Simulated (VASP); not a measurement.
Set up this calculation in VASP 6.6.1, as the native input.

```
Task                   : single point
Functional             : PBE
Potentials or basis    : VASP PAW PBE potentials, release 64 (Ta_pv, Al, B)
Cutoff                 : 500 eV
k mesh                 : 4 × 4 × 2
Occupations            : gaussian, width 0.2 eV
Spin                   : no spin polarisation
Dipole correction      : no
Further INCAR settings : ALGO = Normal; EDIFF = 1e-06; NBANDS = 42
```

The structure of Ta5AlB2 lies in POSCAR:

```
Ta5AlB2
1.0
    3.7991492791      0.0000000000      0.0000000000
    0.0000000000      3.7991492791      0.0000000000
    0.0000000000      0.0000000000      8.2627108689
Ta Al B
5 1 2
Direct
    0.0000000000      0.5000000000      0.2370836438
    0.5000000000      0.0000000000      0.2370836438
    0.0000000000      0.5000000000      0.7629163562
    0.5000000000      0.0000000000      0.7629163562
    0.5000000000      0.5000000000      0.5000000000
    0.5000000000      0.5000000000      0.0000000000
    0.0000000000      0.0000000000      0.5000000000
    0.0000000000      0.0000000000      0.0000000000
```

The cell was generated, and may not be a known phase.

The input as run:

INCAR

```
PREC = Accurate ; ENCUT = 500
EDIFF = 1E-6 ; ISMEAR = 0
SIGMA = 0.2 ; LREAL = F
LASPH = T ; NELM = 120
ALGO = Normal ; ISIF = 2
LWAVE = F ; LCHARG = F
GGA = PE ; NBANDS = 42
GGA_COMPAT = F
```

KPOINTS

```
Automatic mesh
0
Gamma
  4 4 2
```

Potentials or basis: VASP PAW PBE potentials, release 64 (Ta_pv, Al, B).

The run is started by

```console
$ cat potpaw_PBE.64/Ta_pv/POTCAR potpaw_PBE.64/Al/POTCAR potpaw_PBE.64/B/POTCAR > POTCAR
$ mpirun -np 1 vasp_std > vasp.out
```

It gave:

| Quantity | Value |
| --- | --- |
| Pressure | 0.5 GPa |
| Largest force | 0.025 eV/Å |
| Band gap on the k mesh | zero (bands 32 and 33 overlap by 0.39 eV) |

Caveat: the k points lie up to 0.41 Å⁻¹ apart; spin-orbit coupling is left out, which moves the levels of the heavy elements.

Run time: 59 s on 1 thread of Intel Xeon 8481C, on a shared host, peak memory 0.22 GiB.
